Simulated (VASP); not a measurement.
Runs of VASP 6.6.1 on CaF2. The structure is that of space group Fm-3m (No. 225), or close to it. The cells are those of the table. 

```tsv
task	level	cell	gap on the mesh (eV)	pressure (GPa)
single point	SVWN5	a = 3.810 Å, angles 60.0°, 3 atoms	(a)	-3.0
single point	BLYP	a = 3.836 Å, angles 60.0°, 3 atoms	7.52	6.3
relaxation of cell and atoms	BLYP	relaxed from a = 3.862 Å, angles 60.0°, 3 atoms	7.10	0.0
single point	PBE+D4	a = 3.862 Å, angles 60.0°, 3 atoms	7.28	(b)
single point	SVWN5	a = 3.836 Å, angles 60.0°, 3 atoms	7.03	-4.8
```

Alike in all rows: potentials or basis VASP PAW PBE potentials, release 64 (Ca_sv, F); no spin polarisation; k mesh 8 × 8 × 8; cutoff (eV) 600; smearing fermi-dirac 0.05 eV.

Q: Estimate the missing entries.

A: (a) 7.15; (b) 1.2.

Caveats: the PAW data sets were made with another functional, which shifts forces and pressure a little (at least some runs); the cell stands under tension (at least some runs); the cell stands under pressure (at least some runs).

A k mesh can miss the band edges.

Wall times with 3 atoms in the input: PBE+D4 single point, 34 s; SVWN5 single point (2 runs), 32 to 46 s each; BLYP single point, 57 s; BLYP cell relaxation, 1.7 min. They ran on one MPI rank of Intel Xeon 8259CL. Each time covers all that its run computed. The hosts were shared with other jobs, which can slow a run.
